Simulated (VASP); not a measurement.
Input of a VASP 6.6.1 run:

Contents of INCAR:

```
PREC     = Accurate       # precision mode
ENCUT    = 400            # plane-wave cutoff, eV
EDIFF    = 1E-6           # SCF threshold, eV
ISMEAR   = 0              # smearing method
SIGMA    = 0.02           # smearing width, eV
LREAL    = F              # projectors in reciprocal space
LASPH    = T              # aspherical terms in the spheres
NELM     = 120            # most SCF steps
ALGO     = Normal         # electronic algorithm
ISIF     = 2              # what is computed and relaxed
LWAVE    = F              # write WAVECAR
LCHARG   = T              # write CHGCAR
LDIPOL   = T            
IDIPOL   = 3            
DIPOL    = 0.5 0.5 0.500
GGA      = PE             # functional
IVDW     = 12             # dispersion correction
LELF     = T              # ELF
LVHAR    = T            
LVACPOTAV= T            
NBANDS   = 19             # bands
GGA_COMPAT= F            
NELMDL   = -8
```

KPOINTS

```
Automatic mesh
0
Gamma
  9 9 1
```

The input POSCAR:

```
ZrS2
1.0
    3.8320000000      0.0000000000      0.0000000000
   -1.9160000000      3.3186093473      0.0000000000
    0.0000000000      0.0000000000     32.0000000000
Zr S
1 2
Direct
    0.0000000000      0.0000000000      0.5000000000
    0.3333333333      0.6666666667      0.5445937500
    0.6666666667      0.3333333333      0.4554062500
```

Potentials or basis: VASP PAW PBE potentials, release 64 (Zr_sv, S).

Command:

```bash
$ cat potpaw_PBE.64/Zr_sv/POTCAR potpaw_PBE.64/S/POTCAR > POTCAR
$ mpirun -np 1 vasp_std > vasp.out
```

Predict the band gap on the k mesh.

1.46 eV (least direct gap 1.70 eV).

Estimate the dispersion energy per atom.

-0.222 eV.

What does it give for the largest force?

0.523 eV/Å.

What does it give for the ionisation potential of the upper face?

6.66 eV.

Forces in eV/Å, atoms in the order of the input:
```
Zr   0.000  0.000  0.000
S    0.000  0.000 -0.523
S    0.000  0.000  0.523
```

Timing: the PBE+D3(BJ) single point behind this (3 atoms in its input) took 2.5 min of wall time on one MPI rank of Intel Xeon (Emerald Rapids). The host was shared with other jobs.
